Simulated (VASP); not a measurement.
# Os (Fm-3m) in VASP: single point with r2SCAN

Aim: the single point of Os with r2SCAN.

Everything below comes from runs of VASP 6.6.1. Logs are shortened: lines on timing, memory, paths and dates and some standing lists are left out, and cuts for length are marked.

### Step 1. The cell of the first run

Symmetry: Fm-3m, No. 225, cubic system. The conventional cell has a = 3.820 Å, b = 3.820 Å, c = 3.820 Å, α = 90.00°, β = 90.00°, γ = 90.00°. Os (site symmetry m-3m) has 12 Os at 2.70 Å within 3.6 Å.

This isn't the form of Os at room conditions, which is hcp.

### Step 2. Single point, r2SCAN

POSCAR reads:

```
Os
1.0
    0.0000000000      1.9102056067      1.9102056067
    1.9102056067      0.0000000000      1.9102056067
    1.9102056067      1.9102056067      0.0000000000
Os
1
Direct
    0.0000000000      0.0000000000      0.0000000000
```

INCAR.step1 reads:

```
SYSTEM = Os
ALGO = Normal ; EDIFF = 1E-5
ENCUT = 660 ; GGA = PE
GGA_COMPAT = .False. ; ISMEAR = 0
LASPH = .True. ; LCHARG = .False.
LREAL = .False. ; LWAVE = .True.
NBANDS = 10 ; NELM = 120
PREC = Accurate ; SIGMA = 0.1
```

INCAR.step2 reads:

```
SYSTEM = Os
ALGO = Normal ; EDIFF = 1E-6
ENCUT = 660 ; GGA_COMPAT = .False.
ISIF = 2 ; ISMEAR = 0
ISTART = 1 ; LASPH = .True.
LCHARG = .False. ; LMIXTAU = .True.
LREAL = .False. ; LWAVE = .False.
METAGGA = R2SCAN ; NBANDS = 10
NELM = 120 ; PREC = Accurate
SIGMA = 0.1
```

KPOINTS reads:

```
k-points
0
Gamma
  18 18 18
  0 0 0
```

Potentials or basis: VASP PAW PBE potentials, release 64 (Os).

Launch:

```
> cat potpaw_PBE.64/Os/POTCAR > POTCAR
> cp INCAR.step1 INCAR
> mpirun -np 1 vasp_std > vasp.out
> cp INCAR.step2 INCAR
> mpirun -np 1 vasp_std > vasp.out
```

OUTCAR:

```text
SYSTEM = Os
   EDIFF = 1E-6
   ENCUT = 660
   ISIF = 2
   ISMEAR = 0
   ISTART = 1
   LASPH = .True.
   LREAL = .False.
   METAGGA = R2SCAN
   NELM = 120
   PREC = Accurate

 ion  position               nearest neighbor table
   1  0.000  0.000  0.000-

  LATTYP: Found a face centered cubic cell.
 ALAT       =     3.8204112134

  Lattice vectors:

 A1 = (   0.0000000000,   1.9102056067,   1.9102056067)
 A2 = (   1.9102056067,   0.0000000000,   1.9102056067)
 A3 = (   1.9102056067,   1.9102056067,   0.0000000000)

Analysis of symmetry for initial positions (statically):
=====================================================================
 Subroutine PRICEL returns:
 Original cell was already a primitive cell.

 Routine SETGRP: Setting up the symmetry group for a
 face centered cubic supercell.

 Subroutine GETGRP returns: Found 48 space group operations
 (whereof 48 operations were pure point group operations)
 out of a pool of 48 trial point group operations.

The static configuration has the point symmetry O_h .

Analysis of symmetry for dynamics (positions and initial velocities):
=====================================================================
 Subroutine PRICEL returns:
 Original cell was already a primitive cell.

 Routine SETGRP: Setting up the symmetry group for a
 face centered cubic supercell.

 Subroutine GETGRP returns: Found 48 space group operations
 (whereof 48 operations were pure point group operations)
 out of a pool of 48 trial point group operations.

The dynamic configuration has the point symmetry O_h .

 Subroutine INISYM returns: Found 48 space group operations
 (whereof 48 operations are pure point group operations),
 and found     1 'primitive' translations

----------------------------------------------------------------------------------------

                                     Primitive cell

  volume of cell :      13.9402

  direct lattice vectors                    reciprocal lattice vectors
     0.000000000  1.910205607  1.910205607    -0.261751928  0.261751928  0.261751928
     1.910205607  0.000000000  1.910205607     0.261751928 -0.261751928  0.261751928
     1.910205607  1.910205607  0.000000000     0.261751928  0.261751928 -0.261751928

  length of vectors
     2.701438676  2.701438676  2.701438676     0.453367638  0.453367638  0.453367638

  position of ions in fractional coordinates (direct lattice)
     0.000000000  0.000000000  0.000000000

  ion indices of the primitive-cell ions
   primitive index   ion index
                 1           1

----------------------------------------------------------------------------------------

 KPOINTS: k-points

Automatic generation of k-mesh.
 Grid dimensions read from file:
 generate k-points for:   18   18   18

 Generating k-lattice:

  Cartesian coordinates                     Fractional coordinates (reciprocal lattice)
    -0.014541774  0.014541774  0.014541774     0.055555556  0.000000000  0.000000000
     0.014541774 -0.014541774  0.014541774     0.000000000  0.055555556  0.000000000
     0.014541774  0.014541774 -0.014541774     0.000000000  0.000000000  0.055555556

  Length of vectors
     0.025187091  0.025187091  0.025187091

  Shift w.r.t. Gamma in fractional coordinates (k-lattice)
     0.000000000  0.000000000  0.000000000

 Subroutine IBZKPT returns following result:
 ===========================================

 Found    195 irreducible k-points:

 Following reciprocal coordinates:
            Coordinates               Weight
  0.000000  0.000000  0.000000      1.000000
  0.055556  0.000000  0.000000      8.000000
  0.111111  0.000000  0.000000      8.000000
  0.166667  0.000000  0.000000      8.000000
  0.222222  0.000000  0.000000      8.000000
  0.277778  0.000000  0.000000      8.000000
[... 16 lines left out ...]
 -0.277778  0.055556  0.000000     24.000000
 -0.222222  0.055556  0.000000     24.000000
 [... further k-points ...]
   k-points           NKPTS =    195   k-points in BZ     NKDIM =    195   number of bands    NBANDS=     10
   number of dos      NEDOS =    301   number of ions     NIONS =      1
   total plane-waves  NPLWV =  13824
   dimension x,y,z NGX =    24 NGY =   24 NGZ =   24
   dimension x,y,z NGXF=    48 NGYF=   48 NGZF=   48
   ions per type =               1
   NGX,Y,Z   is equivalent  to a cutoff of  14.77, 14.77, 14.77 a.u.
   NGXF,Y,Z  is equivalent  to a cutoff of  29.54, 29.54, 29.54 a.u.
 SYSTEM =  Os
   PREC   = accura    normal or accurate (medium, high low for compatibility)
   ISTART =      1    job   : 0-new  1-cont  2-samecut
   ICHARG =      0    charge: 1-file 2-atom 10-const
   ISPIN  =      1    spin polarized calculation?
   LNONCOLLINEAR =      F non collinear calculations
   LSORBIT =      F    spin-orbit coupling
   LASPH  =      T    aspherical Exc in radial PAW
   ENCUT  =  660.0 eV  48.51 Ry    6.96 a.u.   5.66  5.66  5.66*2*pi/ulx,y,z
   NELM   =    120;   NELMIN=  2; NELMDL=  0     # of ELM steps
   EDIFF  = 0.1E-05   stopping-criterion for ELM
   LREAL  =      F    real-space projection
   EDIFFG = 0.1E-04   stopping-criterion for IOM
   NSW    =      0    number of steps for IOM
   IBRION =     -1    ionic relax: 0-MD 1-quasi-New 2-CG
   NFREE  =      0    steps in history (QN), initial steepest desc. (CG)
   ISIF   =      2    stress and relaxation
   ISYM   =      2    0-nonsym 1-usesym 2-fastsym
   POTIM  = 0.5000    time-step for ionic-motion
   TEBEG  =    0.0;   TEEND  =   0.0 temperature during run
   PSTRESS=    0.0 pullay stress
   NELECT =       8.0000    total number of electrons
   NUPDOWN=      -1.0000    fix difference up-down
   EMIN   =  10.00;   EMAX   =-10.00  energy-range for DOS
   EFERMI =   0.00;   METHOD = LEGACY
   ISMEAR =     0;   SIGMA  =   0.10  broadening in eV -4-tet -1-fermi 0-gaus
   EFERMI_NEDOS =   21; number of points for ismear=-14 and -15
   IALGO  =     38    algorithm
   IMIX   =      4    mixing-type and parameters
     AMIX     =   0.40;   BMIX     =  1.00
     AMIX_MAG =   1.60;   BMIX_MAG =  1.00
  volume/ion in A,a.u.               =      13.94        94.07
  Fermi-wavevector in a.u.,A,eV,Ry     =   1.360446  2.570871 25.181852  1.850814
  Thomas-Fermi vector in A             =   2.487108
   LORBIT       =      0    0 simple, 1 ext, 2 COOP (PROOUT), +10 PAW based schemes
   METAGGA = R2SCAN    functional components
   LHFCALC =     F    Hartree Fock is set to
   AEXX    =    0.0000 exact exchange contribution
   IVDW    =     0    specifies the selected vdW correction
   LEPSILON=     F    determine dielectric tensor
   LRPA    =     F    only Hartree local field effects (RPA)
 non-spin polarized calculation
 Gauss-broadening in eV      SIGMA  =   0.10
  energy-cutoff  :      660.00
  volume of cell :       13.94
 maximum number of plane-waves:       553
   NGX = 11   NGY = 11   NGZ = 11

 number of electron       8.0000000 magnetization

 Free energy of the ion-electron system (eV)
  ---------------------------------------------------
  ext. energy  EPLUGINS =         0.00000000
  ---------------------------------------------------
  free energy    TOTEN  =       -52.85403770 eV

  energy without entropy =      -52.85040327  energy(sigma->0) =      -52.85222049

 E-fermi :   9.1429     XC(G=0): -15.4111

 val. band max:        9.0998513047   @ k =  -0.2778   0.1667   0.0000
 cond. band min:       9.1634388210   @ k =  -0.2222   0.2778   0.0556
 fundamental gap:      0.0635875163
 Fermi energy:         9.1428655868

 k-point     1 :       0.0000    0.0000    0.0000
  band No.  band energies     occupation
      1      -2.1515      2.00000
      2       6.0585      2.00000
      3       6.0585      2.00000
      4       6.0585      2.00000
      5       9.2316      0.20936
      6       9.2316      0.20936
      7      24.1231      0.00000
      8      30.3131      0.00000
      9      30.3131      0.00000
     10      30.3131      0.00000

 k-point     2 :       0.0556    0.0000    0.0000
  band No.  band energies     occupation
      1      -1.9989      2.00000
      2       5.9634      2.00000
      3       6.1283      2.00000
      4       6.1283      2.00000
      5       9.1803      0.59702
      6       9.1803      0.59702
      7      24.4088      0.00000
      8      29.5273      0.00000
      9      30.5827      0.00000
     10      30.5827      0.00000

 k-point     3 :       0.1111    0.0000    0.0000
  band No.  band energies     occupation
      1      -1.5581      2.00000
      2       5.7194      2.00000
      3       6.3106      2.00000
      4       6.3106      2.00000
      5       9.0669      1.71740
      6       9.0669      1.71740
      7      25.1908      0.00000
      8      28.0405      0.00000
      9      31.3681      0.00000
     10      31.3681      0.00000

 k-point     4 :       0.1667    0.0000    0.0000
  band No.  band energies     occupation
      1      -0.8867      2.00000
      2       5.4393      2.00000
      3       6.5121      2.00000
      4       6.5121      2.00000
      5       9.0164      1.92629
      6       9.0164      1.92628
      7      25.9229      0.00000
      8      26.8790      0.00000
      9      32.6057      0.00000
     10      32.6057      0.00000
[... 222 lines left out ...]
 k-point    22 :      -0.3333    0.0556    0.0000
  band No.  band energies     occupation
      1       1.1832      2.00000
      2       6.1117      2.00000
      3       6.2781      2.00000
      4       6.3767      2.00000
      5      10.1907      0.00000
      6      11.2549      0.00000
      7      21.7325      0.00000
      8      25.7434      0.00000
      9      32.0348      0.00000
     10      34.2344      0.00000

 k-point    23 :      -0.2778    0.0556    0.0000
  band No.  band energies     occupation
      1       0.8863      2.00000
      2       5.5226      2.00000
      3       6.3612      2.00000
      4       6.5025      2.00000
      5       9.4329      0.00004
      6      10.5311      0.00000
      7      23.1987      0.00000
      8      27.1389      0.00000
      9      33.2914      0.00000
     10      34.7672      0.00000

 k-point    24 :      -0.2222    0.0556    0.0000
  band No.  band energies     occupation
      1       0.2752      2.00000
      2       5.1779      2.00000
      3       6.5540      2.00000
      4       6.6753      2.00000
      5       8.8462      1.99997
      6       9.8862      0.00000
      7      24.5600      0.00000
      8      27.7805      0.00000
      9      33.2515      0.00000
     10      34.5743      0.00000

 [... further k-points ...]

------------------------ aborting loop because EDIFF is reached ----------------------------------------

  FORCE on cell =-STRESS in cart. coord.  units (eV):
  Direction    XX          YY          ZZ          XY          YZ          ZX
  --------------------------------------------------------------------------------------
  -------------------------------------------------------------------------------------
  Total        0.4461859      0.4461859      0.4461859      0.0000000     -0.0000000      0.0000000
  in kB       51.2809494     51.2809494     51.2809494      0.0000000     -0.0000000      0.0000000
  external PRESSURE =      51.2809494 kB  Pullay stress =       0.0000000 kB

 VOLUME and BASIS-vectors are now :
 -----------------------------------------------------------------------------
  energy-cutoff  :      660.00
  volume of cell :       13.94
      direct lattice vectors                 reciprocal lattice vectors
     0.000000000  1.910205607  1.910205607    -0.261751928  0.261751928  0.261751928
     1.910205607  0.000000000  1.910205607     0.261751928 -0.261751928  0.261751928
     1.910205607  1.910205607  0.000000000     0.261751928  0.261751928 -0.261751928

 POSITION                                       TOTAL-FORCE (eV/Angst)
 -----------------------------------------------------------------------------------
      0.00000      0.00000      0.00000         0.000000     -0.000000      0.000000
 -----------------------------------------------------------------------------------
    total drift:                                0.000000      0.000000     -0.000000

  FREE ENERGIE OF THE ION-ELECTRON SYSTEM (eV)
  ---------------------------------------------------
  free  energy   TOTEN  =       -52.8540377023 eV

  energy  without entropy=      -52.8504032726  energy(sigma->0) =      -52.85222049
```

Run time: 93 s. Hardware: 1 thread of Intel Xeon 8481C, shared host; peak memory 0.18 GiB.

Results:

| Item | Value |
| --- | --- |
| Free energy | -52.8540 eV |
| Pressure | 5.1 GPa |
| Band gap on the k mesh | zero (bands 4 and 5 overlap by 3.99 eV) |

Caveat: the cell stands under pressure; the PAW data sets were made with another functional, which shifts forces and pressure a little; spin-orbit coupling is left out, which moves the levels of the heavy elements.

The gap in the log of VASP goes by the Fermi energy; the results here count the filled bands.